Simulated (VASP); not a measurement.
# Co2HPdO4 in VASP: further runs

Co2HPdO4 is run at these levels: PBEsol; tasks: single point.

Everything below comes from runs of VASP 6.6.1. Logs are shortened: lines on timing, memory, paths and dates and some standing lists are left out, and cuts for length are marked.

## Step 1: The cell of the first run

The cell holds a slab with vacuum, 8 atoms: a = 2.815 Å, b = 2.815 Å, c = 26.781 Å, α = 90.00°, β = 90.00°, γ = 120.00°.

## Step 2: Single point, PBEsol

Contents of INCAR:

```
  PREC = Accurate
  ENCUT = 520
  EDIFF = 1E-6
  ISMEAR = 0
  SIGMA = 0.1
  LREAL = False
  LASPH = True
  NELM = 60
  ALGO = Normal
  ISIF = 2
  LWAVE = False
  LCHARG = True
  LDIPOL = True
  IDIPOL = 3
  DIPOL = 0.5 0.5 0.486
  GGA = PS
  LELF = True
  LVHAR = True
  LVACPOTAV = True
  NBANDS = 36
```

Contents of KPOINTS:

```
Automatic mesh
0
Gamma
  12 12 1
```

Contents of POSCAR:

```
Co2HPdO4
1.0
    2.8149341055      0.0000000000      0.0000000000
   -1.4074670527      2.4378044453      0.0000000000
    0.0000000000      0.0000000000     26.7806301527
O Co Pd H
4 2 1 1
Direct
    0.0000000000      0.0000000000      0.3173935771
    0.6666666667      0.3333333333      0.3885818984
    0.6666666667      0.3333333333      0.5373968395
    0.3333333333      0.6666666667      0.6118476035
    0.3333333333      0.6666666667      0.3529877377
    0.0000000000      0.0000000000      0.5726234371
    0.6666666667      0.3333333333      0.4625702650
    0.3333333333      0.6666666667      0.6484488657
```

Potentials or basis: VASP PAW PBE potentials, release 64 (O, Co, Pd, H).

Command:

```
$ cat potpaw_PBE.64/O/POTCAR potpaw_PBE.64/Co/POTCAR potpaw_PBE.64/Pd/POTCAR potpaw_PBE.64/H/POTCAR > POTCAR
$ mpirun -np 1 vasp_std > vasp.out
```

OUTCAR:

```text
PREC = Accurate
   ENCUT = 520
   EDIFF = 1E-6
   ISMEAR = 0
   LREAL = False
   LASPH = True
   NELM = 60
   ISIF = 2
   GGA = PS

 ion  position               nearest neighbor table
   1  0.000  0.000  0.317-   5 1.88   5 1.88   5 1.88
   2  0.667  0.333  0.389-   5 1.88   5 1.88   5 1.88   7 1.98
   3  0.667  0.333  0.537-   6 1.88   6 1.88   6 1.88   7 2.00
   4  0.333  0.667  0.612-   8 0.98   6 1.94   6 1.94   6 1.94
   5  0.333  0.667  0.353-   1 1.88   1 1.88   1 1.88   2 1.88   2 1.88   2 1.88
   6  0.000  0.000  0.573-   3 1.88   3 1.88   3 1.88   4 1.94   4 1.94   4 1.94
   7  0.667  0.333  0.463-   2 1.98   3 2.00
   8  0.333  0.667  0.648-   4 0.98

  LATTYP: Found a hexagonal cell.
 ALAT       =     2.8149341055
 C/A-ratio  =     9.5137680489

  Lattice vectors:

 A1 = (   2.8149341055,   0.0000000000,   0.0000000000)
 A2 = (  -1.4074670527,   2.4378044453,   0.0000000000)
 A3 = (   0.0000000000,   0.0000000000,  26.7806301527)

Analysis of symmetry for initial positions (statically):
=====================================================================
 Subroutine PRICEL returns:
 Original cell was already a primitive cell.

 Routine SETGRP: Setting up the symmetry group for a
 hexagonal supercell.

 Subroutine GETGRP returns: Found  6 space group operations
 (whereof  6 operations were pure point group operations)
 out of a pool of 24 trial point group operations.

The static configuration has the point symmetry C_3v.

Analysis of symmetry for dynamics (positions and initial velocities):
=====================================================================
 Subroutine PRICEL returns:
 Original cell was already a primitive cell.

 Routine SETGRP: Setting up the symmetry group for a
 hexagonal supercell.

 Subroutine GETGRP returns: Found  6 space group operations
 (whereof  6 operations were pure point group operations)
 out of a pool of 24 trial point group operations.

The dynamic configuration has the point symmetry C_3v.

 Subroutine INISYM returns: Found  6 space group operations
 (whereof  6 operations are pure point group operations),
 and found     1 'primitive' translations

----------------------------------------------------------------------------------------

                                     Primitive cell

  volume of cell :     183.7756

  direct lattice vectors                    reciprocal lattice vectors
     2.814934105  0.000000000  0.000000000     0.355248103  0.205102588  0.000000000
[... 105 lines left out ...]
   EMIN   =  10.00;   EMAX   =-10.00  energy-range for DOS
   EFERMI =   0.00;   METHOD = LEGACY
   ISMEAR =     0;   SIGMA  =   0.10  broadening in eV -4-tet -1-fermi 0-gaus
   EFERMI_NEDOS =   21; number of points for ismear=-14 and -15
   IALGO  =     38    algorithm
   IMIX   =      4    mixing-type and parameters
     AMIX     =   0.40;   BMIX     =  1.00
     AMIX_MAG =   1.60;   BMIX_MAG =  1.00
  volume/ion in A,a.u.               =      22.97       155.02
  Fermi-wavevector in a.u.,A,eV,Ry     =   1.081610  2.043947 15.917196  1.169881
  Thomas-Fermi vector in A             =   2.217631
   LORBIT       =      0    0 simple, 1 ext, 2 COOP (PROOUT), +10 PAW based schemes
   GGA     = PS    functional components
   LHFCALC =     F    Hartree Fock is set to
   AEXX    =    0.0000 exact exchange contribution
   IVDW    =     0    specifies the selected vdW correction
   LEPSILON=     F    determine dielectric tensor
   LRPA    =     F    only Hartree local field effects (RPA)
 non-spin polarized calculation
 Gauss-broadening in eV      SIGMA  =   0.10
  energy-cutoff  :      520.00
  volume of cell :      183.78
 maximum number of plane-waves:      4975
 NGX is ok and might be reduce to    24
   NGX = 11   NGY = 11   NGZ = 99

 dipolmoment           0.000000      0.000000      0.126952 electrons x Angstroem

 number of electron      52.9999993 magnetization

 dipolmoment           0.000000      0.000000     -0.197318 electrons x Angstroem

 Free energy of the ion-electron system (eV)
  ---------------------------------------------------
  ext. energy  EPLUGINS =         0.00000000
  ---------------------------------------------------
  free energy    TOTEN  =       -52.31778743 eV

  energy without entropy =      -52.28580670  energy(sigma->0) =      -52.30179707

 E-fermi :  -0.2262     XC(G=0):  -5.4106

 val. band max:       -0.2357434760   @ k =   0.0000   0.0000   0.0000
 cond. band min:      -0.2095866547   @ k =   0.0833  -0.0000   0.0000
 fundamental gap:      0.0261568214
 Fermi energy:        -0.2262200033

 k-point     1 :       0.0000    0.0000    0.0000
  band No.  band energies     occupation
      1     -23.0376      2.00000
      2     -20.9774      2.00000
      3     -20.6441      2.00000
      4     -18.2323      2.00000
      5     -11.1128      2.00000
      6      -7.8079      2.00000
[... 730 lines left out ...]
     35       7.3590      0.00000
     36       7.4476      0.00000

------------------------ aborting loop because EDIFF is reached ----------------------------------------

  FORCE on cell =-STRESS in cart. coord.  units (eV):
  Direction    XX          YY          ZZ          XY          YZ          ZX
  --------------------------------------------------------------------------------------
  -------------------------------------------------------------------------------------
  Total        0.4442943      0.4442943     -0.7445898      0.0000000      0.0000000      0.0000000
  in kB        3.8734096      3.8734096     -6.4914212      0.0000000      0.0000000      0.0000000
  external PRESSURE =       0.4184660 kB  Pullay stress =       0.0000000 kB

 VOLUME and BASIS-vectors are now :
 -----------------------------------------------------------------------------
  energy-cutoff  :      520.00
  volume of cell :      183.78
      direct lattice vectors                 reciprocal lattice vectors
     2.814934105  0.000000000  0.000000000     0.355248103  0.205102588  0.000000000
    -1.407467053  2.437804445  0.000000000     0.000000000  0.410205175  0.000000000
     0.000000000  0.000000000 26.780630153     0.000000000  0.000000000  0.037340421

 POSITION                                       TOTAL-FORCE (eV/Angst)
 -----------------------------------------------------------------------------------
      0.00000      0.00000      8.50000        -0.000000      0.000000      0.952011
      1.40747      0.81260     10.40647         0.000000     -0.000000      0.217633
      1.40747      0.81260     14.39183        -0.000000      0.000000     -0.073306
     -0.00000      1.62520     16.38566         0.000000      0.000000     -0.091343
     -0.00000      1.62520      9.45323        -0.000000      0.000000     -1.155786
      0.00000      0.00000     15.33522        -0.000000      0.000000      0.038596
      1.40747      0.81260     12.38792         0.000000     -0.000000      0.008994
     -0.00000      1.62520     17.36587        -0.000000      0.000000      0.103201
 -----------------------------------------------------------------------------------
    total drift:                               -0.000000      0.000000     -0.000117

  FREE ENERGIE OF THE ION-ELECTRON SYSTEM (eV)
  ---------------------------------------------------
  free  energy   TOTEN  =       -52.3177874349 eV

  energy  without entropy=      -52.2858067030  energy(sigma->0) =      -52.30179707

 vacuum level on the upper side and lower side of the slab         2.255         7.466
```

OSZICAR:

```text
N       E                     dE             d eps       ncg     rms          rms(c)
DAV:   1     0.541370773743E+03    0.54137E+03   -0.23803E+04  1368   0.136E+03
DAV:   2     0.267012256897E+02   -0.51467E+03   -0.47155E+03  1580   0.352E+02
DAV:   3    -0.599928537628E+02   -0.86694E+02   -0.84417E+02  1700   0.165E+02
DAV:   4    -0.634310618555E+02   -0.34382E+01   -0.34152E+01  1532   0.363E+01
[... 30 lines left out ...]
DAV:  35    -0.523177807535E+02   -0.26665E-05   -0.80765E-06   920   0.149E-02    0.111E-02
DAV:  36    -0.523177830281E+02   -0.22746E-05   -0.21868E-06   940   0.723E-03    0.540E-03
DAV:  37    -0.523177850370E+02   -0.20089E-05   -0.41107E-07   968   0.374E-03    0.477E-03
DAV:  38    -0.523177878621E+02   -0.28250E-05   -0.66192E-06   992   0.132E-02    0.172E-02
DAV:  39    -0.523177874349E+02    0.42712E-06   -0.19049E-06  1004   0.759E-03
   1 F= -.52317787E+02 E0= -.52301797E+02  d E =-.319807E-01
```

stdout:

```text
POSCAR found type information on POSCAR O CoPdH
 POSCAR found :  4 types and       8 ions
 scaLAPACK will be used
 -----------------------------------------------------------------------------
|                                                                             |
[... 23 lines left out ...]
|     field-free region was found. Please increase the size of  your cell     |
|     in the dimension of the dipole correction to obtain accurate            |
|     workfunction values.                                                    |
|                                                                             |
 -----------------------------------------------------------------------------
```

Wall time 12 min (1 thread of Intel Xeon 8259CL, shared host); peak memory 0.42 GiB.

Results:

```
Free energy            : -52.3178 eV
Largest force          : 1.156 eV/Å
Band gap on the k mesh : zero (an odd number of electrons rules out a gap without spin polarisation)
```

Forces on the atoms (eV/Å):
```
O    0.000  0.000  0.952
O    0.000  0.000  0.218
O    0.000  0.000 -0.073
O    0.000  0.000 -0.091
Co   0.000  0.000 -1.156
Co   0.000  0.000  0.039
Pd   0.000  0.000  0.009
H    0.000  0.000  0.103
```

Levels at points of the mesh, in eV from the Fermi level:
| k point | band 23 | band 24 | band 25 | band 26 | band 27 | band 28 | band 29 | band 30 | band 31 | band 32 |
| --- | --- | --- | --- | --- | --- | --- | --- | --- | --- | --- |
| (0.00, 0.00, 0.00) | -1.38 | -1.38 | -1.13 | -1.13 | -0.18 | -0.01 | 1.02 | 1.02 | 2.21 | 2.47 |
| (0.50, 0.00, 0.00) | -1.10 | -0.81 | -0.45 | -0.44 | 0.06 | 0.82 | 0.89 | 2.03 | 2.32 | 3.23 |

Caveat: the PAW data sets were made with another functional, which shifts forces and pressure a little; an odd number of electrons without spin polarisation forces a metal; a magnetic or distorted state may lie lower; the run has no spin polarisation; semilocal functionals often make such compounds metallic where correlation or magnetic order opens a gap, which also shifts bond lengths. Spin polarisation is off, so any magnetic state and its effect on volume and gap are missing.

(Continued in part 2 of 2.)

The gap in the log of VASP goes by the Fermi energy; the results here count the filled bands.